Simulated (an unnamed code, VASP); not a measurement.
**Two plane-wave programs on Al3Ru2**

INCAR

```
PREC = Accurate
ENCUT = 600
EDIFF = 1E-7
ISMEAR = 0
SIGMA = 0.1
LREAL = F
LASPH = T
NELM = 100
ALGO = Fast
ISIF = 3
LWAVE = F
LCHARG = F
GGA = PE
IBRION = 2
NSW = 90
EDIFFG = -0.04
```

The input KPOINTS:

```
regular mesh
0
Gamma
  3 3 6
```

File POSCAR:

```
Al3Ru2
1.0
    7.1044020700      0.0000000000      0.0000000000
   -3.5522010300      6.1525926700      0.0000000000
    0.0000000000      0.0000000000      3.5463370700
Al Ru
6 4
Direct
    0.3847000000      0.0915000000      0.2500000000
    0.2932000000      0.3847000000      0.7500000000
    0.9085000000      0.2932000000      0.2500000000
    0.6153000000      0.9085000000      0.7500000000
    0.7068000000      0.6153000000      0.2500000000
    0.0915000000      0.7068000000      0.7500000000
    0.0000000000      0.0000000000      0.0000000000
    0.0000000000      0.0000000000      0.5000000000
    0.3333333300      0.6666666700      0.2500000000
    0.6666666700      0.3333333300      0.7500000000
```

Input for the unnamed code:

```yaml
crystal:
  lattice:
    - [7.10440207, 0.0, 0.0]
    - [-3.55220103, 6.15259267, 0.0]
    - [0.0, 0.0, 3.54633707]
  atoms:
    - { symbol: Al, position: [0.3847, 0.0915, 0.25] }
    - { symbol: Al, position: [0.2932, 0.3847, 0.75] }
    - { symbol: Al, position: [0.9085, 0.2932, 0.25] }
    - { symbol: Al, position: [0.6153, 0.9085, 0.75] }
    - { symbol: Al, position: [0.7068, 0.6153, 0.25] }
    - { symbol: Al, position: [0.0915, 0.7068, 0.75] }
    - { symbol: Ru, position: [0.0, 0.0, 0.0] }
    - { symbol: Ru, position: [0.0, 0.0, 0.5] }
    - { symbol: Ru, position: [0.33333333, 0.66666667, 0.25] }
    - { symbol: Ru, position: [0.66666667, 0.33333333, 0.75] }
basis:
  ecutwfc: 420
kpoints:
  mp_grid: { grid: [3, 3, 6] }
hamiltonian:
  xc: pbe
scf:
  occupations: { method: gaussian, width: 0.1 }
  lower_state_search: "off"
output:
  forces: true
  stress: true
  eigenvalues: true
relax:
  adjacent_minimum: "off"
  f_tol: 0.04
  max_steps: 70
  cell: { stress_tol: 0.4 }
```

Change from the starting cell: species swapped into the Er3Ru2 type (P6_3/m, No. 176).

Alike in both runs: task relaxation of cell and atoms; functional PBE; k mesh 3 × 3 × 6; occupations gaussian, width 0.1 eV; no spin polarisation.

```csv
,VASP,unnamed code
version,VASP 6.6.1,unnamed code
potentials or method,"VASP PAW PBE potentials, release 64 (Al, Ru_pv), cutoff 600 eV","scalar-relativistic, plane waves, PAW"
valence electrons in the cell,74,82
```

The unnamed code gave:

```
gap on the k mesh at the Fermi level, each at its own relaxed structure (eV) : none
relaxed volume (Å³/atom)                                                     : 16.07
relaxed cell length with the largest relative difference (Å)                 : 4.456
```

Problem. Which values does VASP return?

Solution. gap on the k mesh at the Fermi level, each at its own relaxed structure (eV): none; relaxed volume (Å³/atom): 16.08; relaxed cell length with the largest relative difference (Å): 4.464.

A gap of «none» marks a metal or a gap that the smearing closes. VASP's potentials hold 74 valence electrons a cell and the unnamed code's 82, so a difference there can come from the potentials and not from the codes.

Cost of the runs:

- unnamed code: 143 s of wall time on 1 thread of an Intel Xeon at 2.5 GHz (Skylake/Cascade Lake), started by `dft run input.yaml --threads 1 --pin off --max-ram 2560MiB --backend cpu --events-out ev --progress --plain --runs-dir out`.

Each time is that of a single run on a shared host, so it is rough. The unnamed code's time covers its whole relaxation, of 12 steps. The unnamed code was a development build.
